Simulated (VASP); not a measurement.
# TaGaCoPd (a cell with a defect) in VASP: single point with r2SCAN+U

Aim: the single point of TaGaCoPd (a cell with a defect) with r2SCAN+U.

All numbers are computed with VASP 6.6.1; they aren't measurements. Logs are shortened: lines on timing, memory, paths and dates and some standing lists are left out, and cuts for length are marked.

## 1. The cell of the first run

The cell holds a defect, 4 atoms: a = 4.271 Å, b = 4.291 Å, c = 4.169 Å, α = 62.91°, β = 62.21°, γ = 59.40°.

## 2. Single point, r2SCAN+U

File POSCAR:

```
TaGaCoPd
1.0
   -0.0510480000      2.9347680000      3.1021660000
    2.9355810000     -0.0774860000      3.1286050000
    2.9345470000      2.9601730000     -0.0764520000
Co Pd Ga Ta
1 1 1 1
Direct
    0.2587310000      0.2515960000      0.2524690000
    0.7524860000      0.7739700000      0.7256260000
    0.9648380000      0.0286170000      0.9949430000
    0.4856800000      0.4875140000      0.5050690000
```

File INCAR.step1:

```
SYSTEM = TaGaCoPd
  PREC = Accurate
  ENCUT = 520
  ISMEAR = -5
  SIGMA = 0.0137
  LREAL = .FALSE.
  LASPH = .TRUE.
  NELM = 150
  LMAXMIX = 4
  LDAU = .TRUE.
  LDAUTYPE = 2
  LDAUL = 2 -1 -1 -1
  LDAUU = 4.87 0 0 0
  LDAUJ = 0 0 0 0
  NBANDS = 30
  GGA = PE
  ALGO = Normal
  EDIFF = 1E-4
  LWAVE = .TRUE.
  LCHARG = .FALSE.
```

File INCAR.step2:

```
SYSTEM = TaGaCoPd
  PREC = Accurate
  ENCUT = 520
  EDIFF = 1E-6
  ISMEAR = -1
  SIGMA = 0.0137
  LREAL = .FALSE.
  LASPH = .TRUE.
  NELM = 150
  ALGO = Normal
  ISIF = 2
  LWAVE = .FALSE.
  LCHARG = .FALSE.
  LMAXMIX = 4
  LDAU = .TRUE.
  LDAUTYPE = 2
  LDAUL = 2 -1 -1 -1
  LDAUU = 4.87 0 0 0
  LDAUJ = 0 0 0 0
  LDAUPRINT = 1
  METAGGA = R2SCAN
  LMIXTAU = .TRUE.
  LORBIT = 11
  NBANDS = 30
  ISTART = 1
```

File KPOINTS:

```
Automatic mesh
0
Gamma
  5 5 5
  0.5 0.5 0.5
```

Potentials or basis: VASP PAW PBE potentials, release 64 (Co, Pd, Ga_d, Ta_pv).

The run is started by

```console
$ cat potpaw_PBE.64/Co/POTCAR potpaw_PBE.64/Pd/POTCAR potpaw_PBE.64/Ga_d/POTCAR potpaw_PBE.64/Ta_pv/POTCAR > POTCAR
$ cp INCAR.step1 INCAR
$ mpirun -np 1 vasp_std > vasp.out
$ cp INCAR.step2 INCAR
$ mpirun -np 1 vasp_std > vasp.out
```

OUTCAR:

```text
SYSTEM = TaGaCoPd
   PREC = Accurate
   ENCUT = 520
   EDIFF = 1E-6
   ISMEAR = -1
   LREAL = .FALSE.
   LASPH = .TRUE.
   NELM = 150
   ISIF = 2
   METAGGA = R2SCAN
   LORBIT = 11
   ISTART = 1

 ion  position               nearest neighbor table
   1  0.259  0.252  0.252-   4 2.45   3 2.48   3 2.64   4 2.64   3 2.66   4 2.71   4 2.71   3 2.75
                             2 2.89   2 2.95   2 2.98   2 3.09   2 3.10   2 3.21
   2  0.752  0.774  0.726-   3 2.52   4 2.53   4 2.57   3 2.59   3 2.65   4 2.66   3 2.76   4 2.78
                             1 2.89   1 2.95   1 2.98   1 3.09   1 3.10   1 3.21
   3  0.965  0.029  0.995-   1 2.48   2 2.52   2 2.59   1 2.64   2 2.65   1 2.66   1 2.75   2 2.76
                             4 2.87   4 2.89   4 3.06   4 3.08   4 3.09   4 3.22
   4  0.486  0.488  0.505-   1 2.45   2 2.53   2 2.57   1 2.64   2 2.66   1 2.71   1 2.71   2 2.78
                             3 2.87   3 2.89   3 3.06   3 3.08   3 3.09   3 3.22

  Warning from LATTYP: Got some problem with cell dimensions!
  Tried to take original basis but could not verify dimensions!
  LATTYP: Found a triclinic cell.
 ALAT       =     4.2419719430
 B/A-ratio  =     1.3959583714
 C/A-ratio  =     1.0409907775
 COS(alpha) =     0.0001542048
 COS(beta)  =     0.4931701348
 COS(gamma) =     0.7102066371

  Lattice vectors:

 A1 = (   2.9866290000,  -3.0122540000,   0.0264390000)
 A2 = (   5.9211760000,  -0.0520810000,  -0.0500130000)
 A3 = (   0.0010340000,  -3.0376590000,   3.2050570000)

Analysis of symmetry for initial positions (statically):
=====================================================================
 Subroutine PRICEL returns:
 Original cell was already a primitive cell.

 Routine SETGRP: Setting up the symmetry group for a
 triclinic supercell.

 Subroutine GETGRP returns: Found  1 space group operations
 (whereof  1 operations were pure point group operations)
 out of a pool of  2 trial point group operations.

The static configuration has the point symmetry C_1 .

Analysis of symmetry for dynamics (positions and initial velocities):
=====================================================================
 Subroutine PRICEL returns:
 Original cell was already a primitive cell.

 Routine SETGRP: Setting up the symmetry group for a
 triclinic supercell.

 Subroutine GETGRP returns: Found  1 space group operations
 (whereof  1 operations were pure point group operations)
 out of a pool of  2 trial point group operations.

The dynamic configuration has the point symmetry C_1 .

 Subroutine INISYM returns: Found  1 space group operations
 (whereof  1 operations are pure point group operations),
 and found     1 'primitive' translations

----------------------------------------------------------------------------------------

                                     Primitive cell

  volume of cell :      55.7380

  direct lattice vectors                    reciprocal lattice vectors
    -0.051048000  2.934768000  3.102166000    -0.166049840  0.168744256  0.159984426
     2.935581000 -0.077486000  3.128605000     0.168777401 -0.163255717  0.157223502
     2.934547000  2.960173000 -0.076452000     0.169042702  0.166248637 -0.154495887

  length of vectors
     4.270702870  4.290898406  4.168936938     0.285730974  0.282590640  0.282989440

  position of ions in fractional coordinates (direct lattice)
     0.258731000  0.251596000  0.252469000
     0.752486000  0.773970000  0.725626000
     0.964838000  0.028617000  0.994943000
     0.485680000  0.487514000  0.505069000

  ion indices of the primitive-cell ions
   primitive index   ion index
                 1           1
                 2           2
                 3           3
                 4           4

----------------------------------------------------------------------------------------
[... 65 lines left out ...]
   LNONCOLLINEAR =      F non collinear calculations
   LSORBIT =      F    spin-orbit coupling
   LASPH  =      T    aspherical Exc in radial PAW
   ENCUT  =  520.0 eV  38.22 Ry    6.18 a.u.   7.94  7.98  7.75*2*pi/ulx,y,z
   NELM   =    150;   NELMIN=  2; NELMDL=  0     # of ELM steps
   EDIFF  = 0.1E-05   stopping-criterion for ELM
   LREAL  =      F    real-space projection
   EDIFFG = 0.1E-04   stopping-criterion for IOM
   NSW    =      0    number of steps for IOM
   IBRION =     -1    ionic relax: 0-MD 1-quasi-New 2-CG
   NFREE  =      0    steps in history (QN), initial steepest desc. (CG)
   ISIF   =      2    stress and relaxation
   ISYM   =      2    0-nonsym 1-usesym 2-fastsym
   POTIM  = 0.5000    time-step for ionic-motion
   TEBEG  =    0.0;   TEEND  =   0.0 temperature during run
   PSTRESS=    0.0 pullay stress
   NELECT =      43.0000    total number of electrons
   NUPDOWN=      -1.0000    fix difference up-down
   EMIN   =  10.00;   EMAX   =-10.00  energy-range for DOS
   EFERMI =   0.00;   METHOD = LEGACY
   ISMEAR =    -1;   SIGMA  =   0.01  broadening in eV -4-tet -1-fermi 0-gaus
   EFERMI_NEDOS =   21; number of points for ismear=-14 and -15
   IALGO  =     38    algorithm
   IMIX   =      4    mixing-type and parameters
     AMIX     =   0.40;   BMIX     =  1.00
     AMIX_MAG =   1.60;   BMIX_MAG =  1.00
  volume/ion in A,a.u.               =      13.93        94.03
  Fermi-wavevector in a.u.,A,eV,Ry     =   1.501460  2.837348 30.672739  2.254383
  Thomas-Fermi vector in A             =   2.612828
   LORBIT       =     11    0 simple, 1 ext, 2 COOP (PROOUT), +10 PAW based schemes
 LDA+U is selected, type is set to LDAUTYPE =  2
   angular momentum for each species LDAUL =     2   -1   -1   -1
   U (eV)           for each species LDAUU =   4.9  0.0  0.0  0.0
   J (eV)           for each species LDAUJ =   0.0  0.0  0.0  0.0
   METAGGA = R2SCAN    functional components
   LHFCALC =     F    Hartree Fock is set to
   AEXX    =    0.0000 exact exchange contribution
   IVDW    =     0    specifies the selected vdW correction
   LEPSILON=     F    determine dielectric tensor
   LRPA    =     F    only Hartree local field effects (RPA)
 non-spin polarized calculation
  energy-cutoff  :      520.00
  volume of cell :       55.74
 maximum number of plane-waves:      1514
   NGX = 15   NGY = 15   NGZ = 15

atom =   1  type =  1  l = 2

 onsite density matrix

spin component  1

  0.8440 -0.0016  0.0092  0.0046 -0.0006
 -0.0016  0.7859 -0.0099  0.0033  0.0075
  0.0092 -0.0099  0.8454 -0.0065  0.0232
  0.0046  0.0033 -0.0065  0.7969  0.0167
 -0.0006  0.0075  0.0232  0.0167  0.5639

spin component  2

  0.8440 -0.0016  0.0092  0.0046 -0.0006
 -0.0016  0.7859 -0.0099  0.0033  0.0075
  0.0092 -0.0099  0.8454 -0.0065  0.0232
  0.0046  0.0033 -0.0065  0.7969  0.0167
 -0.0006  0.0075  0.0232  0.0167  0.5639

 occupancies and eigenvectors

  o =  0.5604  v =  0.0057 -0.0357 -0.0839 -0.0720  0.9932  0.0000  0.0000  0.0000  0.0000  0.0000      0.0000  0.0000  0.0000  0.0000  0.0000  0.0000  0.0000  0.0000  0.0000  0.0000
  o =  0.5604  v =  0.0000  0.0000  0.0000  0.0000  0.0000  0.0057 -0.0357 -0.0839 -0.0720  0.9932      0.0000  0.0000  0.0000  0.0000  0.0000  0.0000  0.0000  0.0000  0.0000  0.0000
  o =  0.7841  v = -0.0253 -0.9646 -0.1171  0.2332 -0.0275  0.0000  0.0000  0.0000  0.0000  0.0000      0.0000  0.0000  0.0000  0.0000  0.0000  0.0000  0.0000  0.0000  0.0000  0.0000
  o =  0.7841  v =  0.0000  0.0000  0.0000  0.0000  0.0000 -0.0253 -0.9646 -0.1171  0.2332 -0.0275      0.0000  0.0000  0.0000  0.0000  0.0000  0.0000  0.0000  0.0000  0.0000  0.0000
  o =  0.7977  v =  0.0000  0.0000  0.0000  0.0000  0.0000  0.1156 -0.2126 -0.1519 -0.9540 -0.0903      0.0000  0.0000  0.0000  0.0000  0.0000  0.0000  0.0000  0.0000  0.0000  0.0000
  o =  0.7977  v =  0.1156 -0.2126 -0.1519 -0.9540 -0.0903  0.0000  0.0000  0.0000  0.0000  0.0000      0.0000  0.0000  0.0000  0.0000  0.0000  0.0000  0.0000  0.0000  0.0000  0.0000
  o =  0.8380  v =  0.0000  0.0000  0.0000  0.0000  0.0000  0.7872  0.0927 -0.5839  0.1713 -0.0381      0.0000  0.0000  0.0000  0.0000  0.0000  0.0000  0.0000  0.0000  0.0000  0.0000
  o =  0.8380  v =  0.7872  0.0927 -0.5839  0.1713 -0.0381  0.0000  0.0000  0.0000  0.0000  0.0000      0.0000  0.0000  0.0000  0.0000  0.0000  0.0000  0.0000  0.0000  0.0000  0.0000
  o =  0.8560  v = -0.6052  0.1200 -0.7844  0.0301 -0.0563  0.0000  0.0000  0.0000  0.0000  0.0000      0.0000  0.0000  0.0000  0.0000  0.0000  0.0000  0.0000  0.0000  0.0000  0.0000
  o =  0.8560  v =  0.0000  0.0000  0.0000  0.0000  0.0000 -0.6052  0.1200 -0.7844  0.0301 -0.0563      0.0000  0.0000  0.0000  0.0000  0.0000  0.0000  0.0000  0.0000  0.0000  0.0000

 number of electron      42.9999995 magnetization

 Free energy of the ion-electron system (eV)
  ---------------------------------------------------
  ext. energy  EPLUGINS =         0.00000000
  ---------------------------------------------------
  free energy    TOTEN  =       -92.39655849 eV

  energy without entropy =      -92.39377563  energy(sigma->0) =      -92.39516706

 E-fermi :   9.2398     XC(G=0): -14.3248

 val. band max:        9.2377718000   @ k =   0.3000   0.5000   0.5000
 cond. band min:       9.2433672700   @ k =  -0.1000  -0.1000   0.3000
 fundamental gap:      0.0055954700
 Fermi energy:         9.2397654378

 k-point     1 :       0.1000    0.1000    0.1000
  band No.  band energies     occupation
      1     -27.3824      2.00000
      2     -27.3661      2.00000
      3     -27.3267      2.00000
      4      -6.3065      2.00000
      5      -6.2989      2.00000
      6      -6.2935      2.00000
[... 781 lines left out ...]
     29      16.3413      0.00000
     30      17.0877      0.00000

 [... further k-points ...]
[... 5 lines left out ...]
  --------------------------------------------------------------------------------------
  -------------------------------------------------------------------------------------
  Total        1.1438100      1.7705244      2.4643352     -0.7456810      0.8874343      1.4757784
  in kB       32.8785747     50.8933476     70.8367929    -21.4344427     25.5091099     42.4209379
  external PRESSURE =      51.5362384 kB  Pullay stress =       0.0000000 kB

 VOLUME and BASIS-vectors are now :
 -----------------------------------------------------------------------------
  energy-cutoff  :      520.00
  volume of cell :       55.74
      direct lattice vectors                 reciprocal lattice vectors
    -0.051048000  2.934768000  3.102166000    -0.166049840  0.168744256  0.159984426
     2.935581000 -0.077486000  3.128605000     0.168777401 -0.163255717  0.157223502
     2.934547000  2.960173000 -0.076452000     0.169042702  0.166248637 -0.154495887

 POSITION                                       TOTAL-FORCE (eV/Angst)
 -----------------------------------------------------------------------------------
      1.46625      1.48717      1.57047        -0.118375     -0.349690     -0.398347
      4.36302      4.29638      4.70031         0.059862      0.123502     -1.078631
      2.95446      5.77456      3.00655        -0.374357      0.687290      0.455641
      2.88849      2.88267      2.99329         0.432870     -0.461102      1.021337
 -----------------------------------------------------------------------------------
    total drift:                               -0.006992     -0.003095     -0.006710

  FREE ENERGIE OF THE ION-ELECTRON SYSTEM (eV)
  ---------------------------------------------------
  free  energy   TOTEN  =       -92.3965584878 eV

  energy  without entropy=      -92.3937756349  energy(sigma->0) =      -92.39516706

 total charge

# of ion       s       p       d       tot
------------------------------------------
    1        0.465   0.455   7.637   8.558
    2        0.621   0.733   8.586   9.939
    3        0.812   0.885  10.022  11.719
    4        0.368   6.198   2.268   8.833
--------------------------------------------------
tot          2.266   8.270  28.513  39.049
```

Wall time 3.2 min (1 thread of Intel Xeon 6975P-C (Granite Rapids), shared host); peak memory 0.28 GiB.

What came out:

```yaml
Free_energy: -92.3966 eV
Pressure: 5.2 GPa
Largest_force: 1.201 eV/Å
Valence_electrons_inside_the_program's_atomic_spheres: Co 8.56; Pd 9.94; Ga 11.72; Ta 8.83
```

Forces in eV/Å, atoms in the order of the input:
```
Co  -0.118 -0.350 -0.398
Pd   0.060  0.124 -1.079
Ga  -0.374  0.687  0.456
Ta   0.433 -0.461  1.021
```

Stress tensor (GPa, compression positive):
```
 3.29 -2.14  4.24
-2.14  5.09  2.55
 4.24  2.55  7.08
```

Levels at points of the mesh, in eV from the Fermi level:
| k point | band 17 | band 18 | band 19 | band 20 | band 21 | band 22 | band 23 | band 24 | band 25 | band 26 |
| --- | --- | --- | --- | --- | --- | --- | --- | --- | --- | --- |
| (0.50, 0.50, 0.50) | -2.84 | -2.66 | -2.45 | -2.24 | -0.50 | 0.20 | 1.74 | 1.81 | 1.91 | 3.02 |

Eigenvalues of the final occupation matrices:
| site | spin | trace | eigenvalues |
| --- | --- | --- | --- |
| site 1 d | 1 | 3.84 | 0.56 0.78 0.80 0.84 0.86 |
| site 1 d | 2 | 3.84 | 0.56 0.78 0.80 0.84 0.86 |

Caveat: the PAW data sets were made with another functional, which shifts forces and pressure a little; spin-orbit coupling is left out, which moves the levels of the heavy elements; U without spin polarisation on a metal has little footing; the U is typed as a test and isn't derived for this compound; tetrahedron occupations give inexact forces and stress in metals. Spin polarisation is off, so any magnetic state and its effect on volume and gap are missing.
